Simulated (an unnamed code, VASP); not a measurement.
# Li3SeF: VASP beside the unnamed code

```
Li Se F
1.0
     0.00129    3.99873   -0.00260
     0.00125   -0.00257    4.00039
     7.98813    0.00260    0.00254
Li Se F
6 2 2
Direct
  0.99984 0.00003 0.24999
  0.00005 0.99959 0.74988
  0.50053 0.99900 0.50021
  0.50005 0.00064 0.99984
  0.00096 0.49955 0.49984
  0.00038 0.50035 0.00005
  0.49956 0.50020 0.25010
  0.49944 0.50039 0.75004
  0.99959 0.99992 0.50009
  0.99959 0.00034 0.99996
```

Change from the starting cell: cell x2, atoms moved at random (sigma 0.15 Å) and cell strained at random (1.5 %), then relaxed without symmetry.

Alike in both runs: functional PBE; k mesh 4 × 4 × 2; occupations gaussian, width 0.1 eV; no spin polarisation.

The unnamed code relaxed the structure, and its values are those at the end. VASP's run is a single point on that final structure, the one shown.

|  | VASP | unnamed code |
| --- | --- | --- |
| version | VASP 6.6.1 | unnamed code |
| potentials or method | VASP PAW PBE potentials, release 64 (Li_sv, Se, F) | scalar-relativistic, plane waves, PAW |
| plane-wave cutoff (eV) | 520 | 420 |
| valence electrons in the cell | 44 | 64 |

The unnamed code gave:

* gap on the k mesh at the Fermi level (eV): 3.72
* least direct gap on the mesh (eV): 4.03

Problem. What did VASP give for the same quantities?

Solution. gap on the k mesh at the Fermi level (eV): 3.74; least direct gap on the mesh (eV): 4.03.

VASP's potentials hold 44 valence electrons a cell and the unnamed code's 64, so a difference there can come from the potentials and not from the codes.

Noted on VASP's run: the cutoff is under 1.25 times that of the potentials, so the pressure is a little rough.

How long it took:

|  | VASP | unnamed code |
| --- | --- | --- |
| wall time | not given | 77 s |
| run on | 1 core | 1 thread |
| processor | Intel Xeon Platinum 8259CL (Skylake/Cascade Lake) | Arm Neoverse V1 |
| launch command | `mpirun -np 1 vasp_std > vasp.out` | `dft run input.yaml --threads 1 --pin off --max-ram 2048MiB --backend cpu --events-out ev --progress --plain --runs-dir out` |

Each time is that of a single run on a host shared with other jobs, which can slow it. The unnamed code's time covers its whole relaxation, of 6 steps. The unnamed code was a development build.
